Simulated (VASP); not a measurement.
# WS2 (P1) in VASP: relaxation of cell and atoms with PBE

Aim: the relaxation of cell and atoms of WS2 with PBE.

All numbers are computed with VASP 6.6.1; they aren't measurements. Logs are shortened: lines on timing, memory, paths and dates and some standing lists are left out, and cuts for length are marked.

## 1. The cell of the first run

The typed cell holds 12 atoms: a = 3.253 Å, b = 5.476 Å, c = 14.544 Å, α = 89.41°, β = 89.02°, γ = 89.70°.

## 2. Relaxation of cell and atoms, PBE

The input, INCAR:

```
ALGO     = Normal         # electronic algorithm
EDIFF    = 1E-7           # SCF threshold, eV
EDIFFG   = -0.025         # ionic threshold
ENCUT    = 500            # plane-wave cutoff, eV
GGA      = PE             # functional
GGA_COMPAT= F            
IBRION   = 2              # ionic algorithm
ISIF     = 3              # what is computed and relaxed
ISMEAR   = 0              # smearing method
LASPH    = T              # aspherical terms in the spheres
LCHARG   = F              # write CHGCAR
LREAL    = F              # projectors in reciprocal space
LWAVE    = F              # write WAVECAR
NELM     = 120            # most SCF steps
NELMIN   = 4            
NSW      = 80             # ionic steps
PREC     = Accurate       # precision mode
SIGMA    = 0.1            # smearing width, eV
```

The input, KPOINTS:

```
k-points
0
Gamma
  4 4 1
```

The input, POSCAR:

```
WS2
1.0
    3.2531415410      0.0083602623      0.0273468920
    0.0144803990      5.4762582919      0.0279434336
    0.1261486888      0.0744207271     14.5436135785
W S
4 8
Direct
   -0.0001027299      0.3341672945      0.2587390611
    0.5101386624      0.8142204666      0.2584267775
    0.4909149345      0.1615501524      0.7522954262
    0.9712878725      0.6546102342      0.7427533763
    0.0118165622      0.3349628180      0.6338296594
    0.5116376406      0.8463463359      0.6447434727
    0.5116147435      0.1918985502      0.1394860654
    0.9941054296      0.6884081367      0.1331276693
   -0.0133927086      0.3067823001      0.8582726957
    0.5150891073      0.8372198275      0.8613064710
    0.4913799515      0.1579232178      0.3567251103
    1.0055105345      0.6719106660      0.3602942151
```

Potentials or basis: VASP PAW PBE potentials, release 64 (W_sv, S).

Command:

```
cat potpaw_PBE.64/W_sv/POTCAR potpaw_PBE.64/S/POTCAR > POTCAR
mpirun -np 1 vasp_std > vasp.out
```

OUTCAR:

```text
EDIFF = 1E-7
   EDIFFG = -0.025
   ENCUT = 500
   GGA = PE
   IBRION = 2
   ISIF = 3
   ISMEAR = 0
   LASPH = T
   LREAL = F
   NELM = 120
   NELMIN = 4
   NSW = 80
   PREC = Accurate

 ion  position               nearest neighbor table
   1  1.000  0.334  0.259-  11 2.36  11 2.37  12 2.38   7 2.50   7 2.51   8 2.65   2 3.07   2 3.12
                             2 3.27   2 3.29
   2  0.510  0.814  0.258-  12 2.32  12 2.33  11 2.38   8 2.49   8 2.60   7 2.68   1 3.07   1 3.12
                             1 3.27   1 3.29
   3  0.491  0.162  0.752-   6 2.34  10 2.37   9 2.37   9 2.39   5 2.52   5 2.57   4 3.13   4 3.18
                             4 3.18   4 3.26
   4  0.971  0.655  0.743-   6 2.32   5 2.37  10 2.47   6 2.48   9 2.53  10 2.69   3 3.13   3 3.18
                             3 3.18   3 3.26
   5  0.012  0.335  0.634-   4 2.37   3 2.52   3 2.57
   6  0.512  0.846  0.645-   4 2.32   3 2.34   4 2.48
   7  0.512  0.192  0.139-   1 2.50   1 2.51   2 2.68
   8  0.994  0.688  0.133-   2 2.49   2 2.60   1 2.65
   9  0.987  0.307  0.858-   3 2.37   3 2.39   4 2.53
  10  0.515  0.837  0.861-   3 2.37   4 2.47   4 2.69
  11  0.491  0.158  0.357-   1 2.36   1 2.37   2 2.38
  12  0.006  0.672  0.360-   2 2.32   2 2.33   1 2.38

  LATTYP: Found a triclinic cell.
 ALAT       =    14.5443510635
 B/A-ratio  =     0.2236790909
 C/A-ratio  =     0.3765275401
 COS(alpha) =     0.0052567228
 COS(beta)  =     0.0102419703
 COS(gamma) =     0.0170917460

  Lattice vectors:

 A1 = (   0.1261486888,   0.0744207271,  14.5436135785)
 A2 = (   3.2531415410,   0.0083602623,   0.0273468920)
 A3 = (   0.0144803990,   5.4762582919,   0.0279434336)

Analysis of symmetry for initial positions (statically):
=====================================================================
 Subroutine PRICEL returns:
 Original cell was already a primitive cell.

 Routine SETGRP: Setting up the symmetry group for a
 triclinic supercell.

 Subroutine GETGRP returns: Found  1 space group operations
 (whereof  1 operations were pure point group operations)
 out of a pool of  2 trial point group operations.

The static configuration has the point symmetry C_1 .

Analysis of symmetry for dynamics (positions and initial velocities):
=====================================================================
 Subroutine PRICEL returns:
 Original cell was already a primitive cell.

 Routine SETGRP: Setting up the symmetry group for a
 triclinic supercell.

 Subroutine GETGRP returns: Found  1 space group operations
 (whereof  1 operations were pure point group operations)
 out of a pool of  2 trial point group operations.

The dynamic configuration has the point symmetry C_1 .

 Subroutine INISYM returns: Found  1 space group operations
 (whereof  1 operations are pure point group operations),
 and found     1 'primitive' translations

----------------------------------------------------------------------------------------

                                     Primitive cell

  volume of cell :     259.0677

  direct lattice vectors                    reciprocal lattice vectors
     3.253141541  0.008360262  0.027346892     0.307419606 -0.000799298 -0.002662412
     0.014480399  5.476258292  0.027943434    -0.000461475  0.182612402 -0.000930438
     0.126148689  0.074420727 14.543613579    -0.000577166 -0.000349360  0.068765496

  length of vectors
     3.253267224  5.476348729 14.544351063     0.307432174  0.182615356  0.068768806

  position of ions in fractional coordinates (direct lattice)
     0.999897270  0.334167294  0.258739061
     0.510138662  0.814220467  0.258426777
     0.490914934  0.161550152  0.752295426
     0.971287872  0.654610234  0.742753376
     0.011816562  0.334962818  0.633829659
     0.511637641  0.846346336  0.644743473
     0.511614743  0.191898550  0.139486065
     0.994105430  0.688408137  0.133127669
     0.986607291  0.306782300  0.858272696
     0.515089107  0.837219828  0.861306471
     0.491379952  0.157923218  0.356725110
     0.005510534  0.671910666  0.360294215

  ion indices of the primitive-cell ions
   primitive index   ion index
                 1           1
                 2           2
                 3           3
                 4           4
                 5           5
                 6           6
                 7           7
                 8           8
                 9           9
                10          10
                11          11
                12          12

----------------------------------------------------------------------------------------

 KPOINTS: k-points

Automatic generation of k-mesh.
 Grid dimensions read from file:
 generate k-points for:    4    4    1

 Generating k-lattice:

  Cartesian coordinates                     Fractional coordinates (reciprocal lattice)
     0.076854902 -0.000199824 -0.000665603     0.250000000 -0.000000000  0.000000000
    -0.000115369  0.045653101 -0.000232610    -0.000000000  0.250000000  0.000000000
    -0.000577166 -0.000349360  0.068765496     0.000000000 -0.000000000  1.000000000

  Length of vectors
     0.076858043  0.045653839  0.068768806

  Shift w.r.t. Gamma in fractional coordinates (k-lattice)
     0.000000000  0.000000000  0.000000000

 Subroutine IBZKPT returns following result:
 ===========================================

 Found     10 irreducible k-points:

 Following reciprocal coordinates:
            Coordinates               Weight
  0.000000  0.000000  0.000000      1.000000
  0.250000 -0.000000  0.000000      2.000000
  0.500000 -0.000000  0.000000      1.000000
 -0.000000  0.250000  0.000000      2.000000
  0.250000  0.250000 -0.000000      2.000000
  0.500000  0.250000  0.000000      2.000000
 -0.250000  0.250000  0.000000      2.000000
 -0.000000  0.500000  0.000000      1.000000
  0.250000  0.500000 -0.000000      2.000000
  0.500000  0.500000 -0.000000      1.000000
   k-points           NKPTS =     10   k-points in BZ     NKDIM =     10   number of bands    NBANDS=     62
   number of dos      NEDOS =    301   number of ions     NIONS =     12
   total plane-waves  NPLWV = 103680
   dimension x,y,z NGX =    24 NGY =   40 NGZ =  108
   dimension x,y,z NGXF=    48 NGYF=   80 NGZF=  216
   ions per type =               4   8
   NGX,Y,Z   is equivalent  to a cutoff of  12.26, 12.14, 12.34 a.u.
   NGXF,Y,Z  is equivalent  to a cutoff of  24.53, 24.29, 24.69 a.u.
 SYSTEM =  unknown system
   PREC   = accura    normal or accurate (medium, high low for compatibility)
   ISTART =      0    job   : 0-new  1-cont  2-samecut
   ICHARG =      2    charge: 1-file 2-atom 10-const
   ISPIN  =      1    spin polarized calculation?
   LNONCOLLINEAR =      F non collinear calculations
   LSORBIT =      F    spin-orbit coupling
   LASPH  =      T    aspherical Exc in radial PAW
   ENCUT  =  500.0 eV  36.75 Ry    6.06 a.u.   5.93  9.98 26.52*2*pi/ulx,y,z
   NELM   =    120;   NELMIN=  4; NELMDL= -5     # of ELM steps
   EDIFF  = 0.1E-06   stopping-criterion for ELM
   LREAL  =      F    real-space projection
   EDIFFG = -.3E-01   stopping-criterion for IOM
   NSW    =     80    number of steps for IOM
   IBRION =      2    ionic relax: 0-MD 1-quasi-New 2-CG
   NFREE  =      1    steps in history (QN), initial steepest desc. (CG)
   ISIF   =      3    stress and relaxation
   ISYM   =      2    0-nonsym 1-usesym 2-fastsym
   POTIM  = 0.5000    time-step for ionic-motion
   TEBEG  =    0.0;   TEEND  =   0.0 temperature during run
   PSTRESS=    0.0 pullay stress
   NELECT =     104.0000    total number of electrons
   NUPDOWN=      -1.0000    fix difference up-down
   EMIN   =  10.00;   EMAX   =-10.00  energy-range for DOS
   EFERMI =   0.00;   METHOD = LEGACY
   ISMEAR =     0;   SIGMA  =   0.10  broadening in eV -4-tet -1-fermi 0-gaus
   EFERMI_NEDOS =   21; number of points for ismear=-14 and -15
   IALGO  =     38    algorithm
   IMIX   =      4    mixing-type and parameters
     AMIX     =   0.40;   BMIX     =  1.00
     AMIX_MAG =   1.60;   BMIX_MAG =  1.00
  volume/ion in A,a.u.               =      21.59       145.69
  Fermi-wavevector in a.u.,A,eV,Ry     =   1.207670  2.282165 19.843635  1.458466
  Thomas-Fermi vector in A             =   2.343300
   LORBIT       =      0    0 simple, 1 ext, 2 COOP (PROOUT), +10 PAW based schemes
   GGA     = PE    functional components
   LHFCALC =     F    Hartree Fock is set to
   AEXX    =    0.0000 exact exchange contribution
   IVDW    =     0    specifies the selected vdW correction
   LEPSILON=     F    determine dielectric tensor
   LRPA    =     F    only Hartree local field effects (RPA)
 conjugate gradient relaxation of ions
 non-spin polarized calculation
 Gauss-broadening in eV      SIGMA  =   0.10
  energy-cutoff  :      500.00
  volume of cell :      259.07
 maximum number of plane-waves:      6624
   NGX = 11   NGY = 19   NGZ = 53

--------------------------------------- Ionic step        1  -------------------------------------------

 number of electron     104.0000005 magnetization

 Free energy of the ion-electron system (eV)
  ---------------------------------------------------
  ext. energy  EPLUGINS =         0.00000000
  ---------------------------------------------------
  free energy    TOTEN  =       -92.94084923 eV

  energy without entropy =      -92.94084923  energy(sigma->0) =      -92.94084923

------------------------ aborting loop because EDIFF is reached ----------------------------------------

  FORCE on cell =-STRESS in cart. coord.  units (eV):
  Direction    XX          YY          ZZ          XY          YZ          ZX
  --------------------------------------------------------------------------------------
  -------------------------------------------------------------------------------------
  Total       -5.9394081      0.6542644     -6.6949159     -1.2034199      3.8283123     -0.6342007
  in kB      -36.7316469      4.0462294    -41.4040057     -7.4424240     23.6757962     -3.9221478
  external PRESSURE =     -24.6964744 kB  Pullay stress =       0.0000000 kB
[... 119 lines left out ...]
  FREE ENERGIE OF THE ION-ELECTRON SYSTEM (eV)
  ---------------------------------------------------
  free  energy   TOTEN  =       -94.5599658309 eV

  energy  without entropy=      -94.5599658309  energy(sigma->0) =      -94.55996583

[... ionic steps 4 to 13 ...]

--------------------------------------- Ionic step       14  -------------------------------------------

 number of electron     104.0000002 magnetization

------------------------ aborting loop because EDIFF is reached ----------------------------------------
[... 87 lines left out ...]
--------------------------------------- Ionic step       16  -------------------------------------------

 number of electron     104.0000002 magnetization

 Free energy of the ion-electron system (eV)
  ---------------------------------------------------
  ext. energy  EPLUGINS =         0.00000000
  ---------------------------------------------------
  free energy    TOTEN  =       -94.79052968 eV

  energy without entropy =      -94.79052968  energy(sigma->0) =      -94.79052968

 E-fermi :   5.5899     XC(G=0):  -9.7712

 val. band max:        5.1521881316   @ k =   0.0000   0.0000   0.0000
 cond. band min:       6.8873840532   @ k =   0.2500  -0.0000   0.0000
 fundamental gap:      1.7351959217
 Fermi energy:         5.5899467413

 k-point     1 :       0.0000    0.0000    0.0000
  band No.  band energies     occupation
      1     -69.1207      2.00000
      2     -69.1206      2.00000
      3     -69.1044      2.00000
      4     -69.1043      2.00000
      5     -33.5344      2.00000
      6     -33.5344      2.00000
[... 678 lines left out ...]
  FREE ENERGIE OF THE ION-ELECTRON SYSTEM (eV)
  ---------------------------------------------------
  free  energy   TOTEN  =       -94.7905296802 eV

  energy  without entropy=      -94.7905296802  energy(sigma->0) =      -94.79052968

 reached required accuracy - stopping structural energy minimisation
```

It took 21 min on 1 thread of AMD EPYC 9R45 (Zen 5), shared host; peak memory 0.35 GiB.

Results:

* Free energy: -94.7905 eV
* Relaxed volume: 20.98 Å³/atom
* Relaxed cell: a = 3.186 Å, b = 5.521 Å, c = 14.322 Å, α = 88.19°, β = 89.48°, γ = 90.00°
* Space group after relaxing (to 0.1 Å): P-1 (No. 2)
* Energy gained by relaxing: 154.1 meV/atom
* Ionic steps: 16
* Pressure after relaxing: 0.0 GPa
* Largest force after relaxing: 0.020 eV/Å
* Band gap on the k mesh: 1.74 eV

Forces in eV/Å, atoms in the order of the input:
```
W   -0.003  0.000  0.006
W   -0.005  0.003  0.003
W    0.005  0.005 -0.002
W    0.002 -0.013  0.009
S    0.003  0.002  0.010
S   -0.008 -0.007  0.005
S    0.003 -0.003  0.012
S    0.000  0.004  0.002
S    0.001  0.016 -0.005
S   -0.003 -0.002 -0.016
S    0.002  0.000 -0.020
S    0.003 -0.003 -0.006
```

The path:
| step | energy change (eV) | largest force (eV/Å) | pressure (GPa) | volume (Å³) |
| --- | --- | --- | --- | --- |
| 1 | 0.0000 | 5.1995 | -2.47 | 259.07 |
| 2 | -0.9640 | 4.9074 | 4.44 | 246.66 |
| 3 | -1.6191 | 1.5285 | 0.37 | 251.22 |
| 4 | -1.7851 | 0.7727 | -0.21 | 251.83 |
| 5 | -1.8008 | 0.5516 | -0.15 | 251.70 |
| 6 | -1.8394 | 0.2634 | 0.21 | 251.13 |
| 7 | -1.8409 | 0.2652 | 0.31 | 250.99 |
| 8 | -1.8450 | 0.1829 | -0.46 | 252.18 |
| 9 | -1.8470 | 0.1242 | -0.18 | 251.74 |
| 10 | -1.8484 | 0.0657 | 0.22 | 251.22 |
| 11 | -1.8485 | 0.0655 | 0.14 | 251.32 |
| 12 | -1.8492 | 0.0527 | -0.03 | 251.66 |
| 13 | -1.8492 | 0.0482 | -0.02 | 251.63 |
| 14 | -1.8495 | 0.0299 | 0.02 | 251.65 |
| 15 | -1.8495 | 0.0334 | 0.03 | 251.65 |
| 16 | -1.8497 | 0.0200 | 0.01 | 251.78 |

Final structure:
```yaml
crystal:
  lattice:
    - [3.18615, 0.00006, 0.01413]
    - [-0.00033, 5.51989, 0.08587]
    - [0.06627, 0.23022, 14.31991]
  atoms:
    - { symbol: W, position: [0.00210, 0.33734, 0.25112] }
    - { symbol: W, position: [0.50218, 0.83741, 0.25110] }
    - { symbol: W, position: [0.49771, 0.16256, 0.74888] }
    - { symbol: W, position: [0.99802, 0.66272, 0.74887] }
    - { symbol: S, position: [0.00212, 0.33809, 0.63914] }
    - { symbol: S, position: [0.50268, 0.83817, 0.63915] }
    - { symbol: S, position: [0.50650, 0.17999, 0.14136] }
    - { symbol: S, position: [0.00663, 0.67986, 0.14140] }
    - { symbol: S, position: [0.99325, 0.31986, 0.85859] }
    - { symbol: S, position: [0.49361, 0.82007, 0.85866] }
    - { symbol: S, position: [0.49758, 0.16193, 0.36091] }
    - { symbol: S, position: [0.99763, 0.66200, 0.36082] }
```

Caveat: the k points lie up to 0.49 Å⁻¹ apart in the final cell; spin-orbit coupling is left out, which moves the levels of the heavy elements; an odd mesh through Γ misses points on the zone boundary, where band edges can lie.
